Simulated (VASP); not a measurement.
Runs of VASP 6.6.1 on HfN. The structure is that of space group Fm-3m (No. 225), or close to it. The cells are those of the table. 

```tsv
task	level	potentials or basis	cell	cutoff (eV)	gap on the mesh (eV)	pressure (GPa)	relaxed volume (Å³/atom)
relaxation of cell and atoms	LDA	VASP PAW LDA potentials, release 64 (Hf_pv, N)	relaxed from a = 3.190 Å, angles 60.0°, 2 atoms	600	none	0.0	11.10
relaxation of cell and atoms	r2SCAN	VASP PAW PBE potentials, release 64 (Hf_pv, N)	relaxed from a = 3.190 Å, angles 60.0°, 2 atoms	660	none	-0.1	11.48
relaxation of cell and atoms	PBE+D4	VASP PAW PBE potentials, release 64 (Hf_pv, N)	relaxed from a = 3.190 Å, angles 60.0°, 2 atoms	600	none	0.0	11.45
single point	r2SCAN	VASP PAW PBE potentials, release 64 (Hf_pv, N)	a = 3.200 Å, angles 60.0°, 2 atoms	660	none	(a)	-
```

Alike in all rows: no spin polarisation; k mesh 13 × 13 × 13; smearing methfessel-paxton 0.05 eV.

Question: Estimate the missing entries.

Answer: (a) -2.7.

Caveats: spin-orbit coupling is left out, which moves the levels of the heavy elements; an odd number of electrons without spin polarisation forces a metal; a magnetic or distorted state may lie lower; the PAW data sets were made with another functional, which shifts forces and pressure a little (at least some runs).

A k mesh can miss the band edges, and the runs leave out spin-orbit coupling on Hf.

A gap of «none» marks levels without a gap at the run's occupations.

Wall time of the runs with 2 atoms in the input: LDA cell relaxation, 43 s; PBE+D4 cell relaxation, 99 s; r2SCAN single point, 4.7 min; r2SCAN cell relaxation, 9.3 min. They ran on one MPI rank of Intel Xeon 8481C. Launch command: `mpirun -np 1 vasp_std > vasp.out`. This isn't a like-for-like benchmark. The hosts were shared with other jobs.
